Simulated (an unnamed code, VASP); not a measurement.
# Two plane-wave programs on NbH2

```
Nb H
1.0
     0.00000    2.25904    2.25904
     2.25904    0.00000    2.25904
     2.25904    2.25904    0.00000
Nb H
1 2
Direct
  0.00000 0.00000 0.00000
  0.25000 0.25000 0.25000
  0.75000 0.75000 0.75000
```

Alike in both runs: functional PBEsol; k mesh 16 × 16 × 16; occupations fermi-dirac, width 0.05 eV; no spin polarisation.

The unnamed code relaxed the structure, and its values are those at the end. VASP's run is a single point on that final structure, the one shown.

```csv
,VASP,unnamed code
version,VASP 6.6.1,unnamed code
potentials or method,"VASP PAW PBE potentials, release 64 (Nb_sv, H)","PAW with the unnamed code's default frozen-core files, scalar-relativistic"
plane-wave cutoff (eV),520,420
valence electrons in the cell,15,15
```

|  | VASP | unnamed code | unnamed code less VASP |
| --- | --- | --- | --- |
| pressure (GPa) | -0.5 | 0.0 | +0.46 |

VASP's potentials were made for PBE, not for PBEsol. With one functional, cell and mesh, what is left measures potentials, basis and numerics.

Time and hardware:

|  | unnamed code | VASP |
| --- | --- | --- |
| wall time | 12 s | not given |
| run on | 1 thread | 1 core |
| processor | Arm Neoverse V1 | virtual AMD Turin |
| launch command | `dft run input.yaml --threads 1 --pin off --max-ram 3072MiB --backend cpu --events-out ev --progress --plain --runs-dir out` | `mpirun -np 1 vasp_std > vasp.out` |

Each time is that of a single run on a shared host, so it is rough. The unnamed code's time covers its whole relaxation, of 5 steps. The unnamed code was a development build. These times show the scale of the cost.
